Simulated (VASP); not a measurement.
Set up this calculation in VASP 6.6.1, as the native input.

| Quantity | Value |
| --- | --- |
| Task | single point |
| Functional | PBE |
| Potentials or basis | VASP PAW PBE potentials, release 64 (Sn_d, Te) |
| Cutoff | 520 eV |
| k mesh | 10 × 10 × 10 |
| Occupations | gaussian, width 0.03 eV |
| Spin | no spin polarisation |
| Dipole correction | no |
| Further INCAR settings | ALGO = Normal; EDIFF = 1e-06; NBANDS = 17 |

The structure of SnTe lies in POSCAR:

```
SnTe
1.0
    0.0000000000      3.1526270851      3.1526270851
    3.1526270851      0.0000000000      3.1526270851
    3.1526270851      3.1526270851      0.0000000000
Sn Te
1 1
Direct
    0.0086084016     -0.0086084016     -0.0086084016
    0.4919913530      0.5080086470      0.5080086470
```

This cell differs from its parent crystal: atoms displaced along a vibrational mode, the cell strained.

The input as run:

INCAR

```
SYSTEM = SnTe
PREC = Accurate ; ENCUT = 520
EDIFF = 1E-6 ; ISMEAR = 0
SIGMA = 0.03 ; LREAL = .False.
LASPH = .True. ; NELM = 60
ALGO = Normal ; ISIF = 2
LWAVE = .False. ; LCHARG = .False.
GGA = PE ; NBANDS = 17
```

KPOINTS

```
regular mesh
0
Gamma
  10 10 10
  0 0 0
```

Potentials or basis: VASP PAW PBE potentials, release 64 (Sn_d, Te).

Launch:

```console
$ cat potpaw_PBE.64/Sn_d/POTCAR potpaw_PBE.64/Te/POTCAR > POTCAR
$ mpirun -np 1 vasp_std > vasp.out
```

It gave:

```json
{
  "Pressure": "2.3 GPa",
  "Largest force": "0.050 eV/Å",
  "Band gap on the k mesh": "0.28 eV"
}
```

Caveat: the cell differs from its parent crystal (atoms displaced along a vibrational mode, the cell strained); semilocal functionals underestimate gaps, and a narrow one can read as zero; spin-orbit coupling is left out, which moves the levels of the heavy elements.

Wall time 38 s on 1 thread of Intel(R) Xeon(R) 6975P-C (Granite Rapids), with other jobs on the host, peak memory 0.27 GiB.
